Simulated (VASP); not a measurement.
# AlCdSbS (an interface model) in VASP: single point with PBE

Aim: the single point of AlCdSbS (an interface model) with PBE.

Program: VASP 6.6.1. These are calculated values, not measurements. Logs are shortened: lines on timing, memory, paths and dates and some standing lists are left out, and cuts for length are marked.

## Step 1: The cell of the first run

The cell holds layers of an interface, 16 atoms: a = 4.402 Å, b = 6.225 Å, c = 16.882 Å, α = 90.00°, β = 90.00°, γ = 90.00°.

## Step 2: Single point, PBE

INCAR

```
  PREC = Accurate
  ENCUT = 400
  EDIFF = 1E-6
  ISMEAR = 0
  SIGMA = 0.03
  LREAL = False
  LASPH = True
  NELM = 120
  ALGO = Normal
  ISIF = 2
  LWAVE = False
  LCHARG = False
  GGA = PE
  NBANDS = 66
  GGA_COMPAT = False
```

KPOINTS

```
Automatic mesh
0
Gamma
  6 4 2
```

POSCAR

```
AlCdSbS
1.0
    4.4016117662      0.0000000000      0.0000000000
    0.0000000000      6.2248191130      0.0000000000
    0.0000000000      0.0000000000     16.8820726913
Al Sb Cd S
4 4 4 4
Direct
    0.0000000000      0.0000000000      0.0000000000
    0.5000000000      0.5000000000      0.1303620300
    0.0000000000      0.0000000000      0.2607240600
    0.5000000000      0.5000000000      0.3910920660
    0.5000000000      0.2500000000      0.0000000000
    0.0000000000      0.7500000000      0.1303620300
    0.5000000000      0.2500000000      0.2607240600
    0.0000000000      0.7500000000      0.3910920660
    0.0000000000      0.0000000000      0.5168497285
    0.5000000000      0.5000000000      0.6359825214
    0.0000000000      0.0000000000      0.7551095446
    0.5000000000      0.5000000000      0.8742423375
    0.5000000000      0.2500000000      0.5168497285
    0.0000000000      0.7500000000      0.6359825214
    0.5000000000      0.2500000000      0.7551095446
    0.0000000000      0.7500000000      0.8742423375
```

Potentials or basis: VASP PAW PBE potentials, release 64 (Al, Sb, Cd, S).

Run with:

```console
cat potpaw_PBE.64/Al/POTCAR potpaw_PBE.64/Sb/POTCAR potpaw_PBE.64/Cd/POTCAR potpaw_PBE.64/S/POTCAR > POTCAR
mpirun -np 1 vasp_std > vasp.out
```

OUTCAR:

```text
PREC = Accurate
   ENCUT = 400
   EDIFF = 1E-6
   ISMEAR = 0
   LREAL = False
   LASPH = True
   NELM = 120
   ISIF = 2
   GGA = PE

 ion  position               nearest neighbor table
   1  0.000  0.000  0.000-  16 2.63   6 2.70   5 2.70   5 2.70
   2  0.500  0.500  0.130-   5 2.70   7 2.70   6 2.70   6 2.70
   3  0.000  0.000  0.261-   6 2.70   7 2.70   7 2.70   8 2.70
   4  0.500  0.500  0.391-  13 2.63   8 2.70   8 2.70   7 2.70
   5  0.500  0.250  0.000-  12 2.63   2 2.70   1 2.70   1 2.70
   6  0.000  0.750  0.130-   1 2.70   3 2.70   2 2.70   2 2.70
[... 8 lines left out ...]
  15  0.500  0.250  0.755-  10 2.54  12 2.54  11 2.70  11 2.70
  16  0.000  0.750  0.874-  11 2.54   1 2.63  12 2.70  12 2.70

  LATTYP: Found a simple orthorhombic cell.
 ALAT       =     4.4016117662
 B/A-ratio  =     1.4142135753
 C/A-ratio  =     3.8354297444

  Lattice vectors:

 A1 = (   4.4016117662,   0.0000000000,   0.0000000000)
 A2 = (   0.0000000000,   6.2248191130,   0.0000000000)
 A3 = (   0.0000000000,   0.0000000000,  16.8820726913)

Analysis of symmetry for initial positions (statically):
=====================================================================
 Subroutine PRICEL returns:
 Original cell was already a primitive cell.

 Routine SETGRP: Setting up the symmetry group for a
 simple orthorhombic supercell.

 Subroutine GETGRP returns: Found  4 space group operations
 (whereof  2 operations were pure point group operations)
 out of a pool of  8 trial point group operations.

The static configuration has the point symmetry C_1h.
 The point group associated with its full space group is C_2v.

Analysis of symmetry for dynamics (positions and initial velocities):
=====================================================================
 Subroutine PRICEL returns:
 Original cell was already a primitive cell.

 Routine SETGRP: Setting up the symmetry group for a
 simple orthorhombic supercell.

 Subroutine GETGRP returns: Found  4 space group operations
 (whereof  2 operations were pure point group operations)
 out of a pool of  8 trial point group operations.

The dynamic configuration has the point symmetry C_1h.
 The point group associated with its full space group is C_2v.

 Subroutine INISYM returns: Found  4 space group operations
 (whereof  2 operations are pure point group operations),
 and found     1 'primitive' translations
[... 124 lines left out ...]
   EDIFFG = 0.1E-04   stopping-criterion for IOM
   NSW    =      0    number of steps for IOM
   IBRION =     -1    ionic relax: 0-MD 1-quasi-New 2-CG
   NFREE  =      0    steps in history (QN), initial steepest desc. (CG)
   ISIF   =      2    stress and relaxation
   ISYM   =      2    0-nonsym 1-usesym 2-fastsym
   POTIM  = 0.5000    time-step for ionic-motion
   TEBEG  =    0.0;   TEEND  =   0.0 temperature during run
   PSTRESS=    0.0 pullay stress
   NELECT =     104.0000    total number of electrons
   NUPDOWN=      -1.0000    fix difference up-down
   EMIN   =  10.00;   EMAX   =-10.00  energy-range for DOS
   EFERMI =   0.00;   METHOD = LEGACY
   ISMEAR =     0;   SIGMA  =   0.03  broadening in eV -4-tet -1-fermi 0-gaus
   EFERMI_NEDOS =   21; number of points for ismear=-14 and -15
   IALGO  =     38    algorithm
   IMIX   =      4    mixing-type and parameters
     AMIX     =   0.40;   BMIX     =  1.00
     AMIX_MAG =   1.60;   BMIX_MAG =  1.00
  volume/ion in A,a.u.               =      28.91       195.09
  Fermi-wavevector in a.u.,A,eV,Ry     =   0.995477  1.881179 13.483024  0.990974
  Thomas-Fermi vector in A             =   2.127500
   LORBIT       =      0    0 simple, 1 ext, 2 COOP (PROOUT), +10 PAW based schemes
   GGA     = PE    functional components
   LHFCALC =     F    Hartree Fock is set to
   AEXX    =    0.0000 exact exchange contribution
   IVDW    =     0    specifies the selected vdW correction
   LEPSILON=     F    determine dielectric tensor
   LRPA    =     F    only Hartree local field effects (RPA)
 non-spin polarized calculation
 Gauss-broadening in eV      SIGMA  =   0.03
  energy-cutoff  :      400.00
  volume of cell :      462.56
 maximum number of plane-waves:      8433
 NGX is ok and might be reduce to    30
   NGX = 15   NGY = 21   NGZ = 55

 number of electron     103.9999995 magnetization

 Free energy of the ion-electron system (eV)
  ---------------------------------------------------
  ext. energy  EPLUGINS =         0.00000000
  ---------------------------------------------------
  free energy    TOTEN  =       -56.82084188 eV

  energy without entropy =      -56.82084188  energy(sigma->0) =      -56.82084188

 E-fermi :   3.0430     XC(G=0):  -8.5664

 val. band max:        2.8867429827   @ k =   0.0000   0.0000   0.0000
 cond. band min:       3.4657084186   @ k =   0.0000   0.0000   0.0000
 fundamental gap:      0.5789654359
 Fermi energy:         3.0430096942

 k-point     1 :       0.0000    0.0000    0.0000
  band No.  band energies     occupation
      1      -9.6932      2.00000
      2      -9.5192      2.00000
      3      -9.3784      2.00000
      4      -9.3417      2.00000
      5      -7.3055      2.00000
      6      -6.8211      2.00000
[... 1597 lines left out ...]
     63       6.8240      0.00000
     64       6.8240      0.00000
 [bands above 64 left out]

------------------------ aborting loop because EDIFF is reached ----------------------------------------

  FORCE on cell =-STRESS in cart. coord.  units (eV):
  Direction    XX          YY          ZZ          XY          YZ          ZX
  --------------------------------------------------------------------------------------
  -------------------------------------------------------------------------------------
  Total       -6.6625259     -4.3361761      2.0196570      0.0000000      0.0000000      0.0000000
  in kB      -23.0773140    -15.0194233      6.9955837      0.0000000      0.0000000      0.0000000
  external PRESSURE =     -10.3670512 kB  Pullay stress =       0.0000000 kB

 VOLUME and BASIS-vectors are now :
 -----------------------------------------------------------------------------
  energy-cutoff  :      400.00
  volume of cell :      462.56
      direct lattice vectors                 reciprocal lattice vectors
     4.401611766  0.000000000  0.000000000     0.227189505  0.000000000  0.000000000
     0.000000000  6.224819113  0.000000000     0.000000000  0.160647238  0.000000000
     0.000000000  0.000000000 16.882072691     0.000000000  0.000000000  0.059234433

 POSITION                                       TOTAL-FORCE (eV/Angst)
 -----------------------------------------------------------------------------------
      0.00000      0.00000      0.00000         0.000000     -0.582228     -0.739533
      2.20081      3.11241      2.20078         0.000000     -0.059828      0.015952
      0.00000      0.00000      4.40156         0.000000     -0.059828     -0.015952
      2.20081      3.11241      6.60244         0.000000     -0.582228      0.739533
      2.20081      1.55620      0.00000         0.000000     -0.769373      0.821957
      0.00000      4.66861      2.20078         0.000000     -0.086594     -0.159411
[... 8 lines left out ...]
      2.20081      1.55620     12.74781         0.000000     -0.321223     -0.181143
      0.00000      4.66861     14.75902         0.000000      0.589677      1.008612
 -----------------------------------------------------------------------------------
    total drift:                                0.000000     -0.001638      0.003092

  FREE ENERGIE OF THE ION-ELECTRON SYSTEM (eV)
  ---------------------------------------------------
  free  energy   TOTEN  =       -56.8208418782 eV

  energy  without entropy=      -56.8208418782  energy(sigma->0) =      -56.82084188
```

It took 9.3 min on 1 thread of AMD EPYC 7R13 (Zen 3), shared host; peak memory 0.6 GiB.

Results:

```yaml
Free_energy: -56.8208 eV
Pressure: -1.0 GPa
Largest_force: 1.168 eV/Å
Band_gap_on_the_k_mesh: 0.58 eV
```

Forces in eV/Å, atoms in the order of the input:
```
Al   0.000 -0.582 -0.740
Al   0.000 -0.060  0.016
Al   0.000 -0.060 -0.016
Al   0.000 -0.582  0.740
Sb   0.000 -0.769  0.822
Sb   0.000 -0.087 -0.159
Sb   0.000 -0.087  0.159
Sb   0.000 -0.769 -0.822
Cd   0.000  0.839  0.605
Cd   0.000  0.391  0.006
Cd   0.000  0.391 -0.006
Cd   0.000  0.839 -0.605
S    0.000  0.590 -1.009
S    0.000 -0.321  0.181
S    0.000 -0.321 -0.181
S    0.000  0.590  1.009
```

Stress tensor (GPa, compression positive):
```
-2.31  0.00  0.00
 0.00 -1.50  0.00
 0.00  0.00  0.70
```

Caveat: semilocal functionals underestimate gaps, and a narrow one can read as zero; spin-orbit coupling is left out, which moves the levels of the heavy elements.
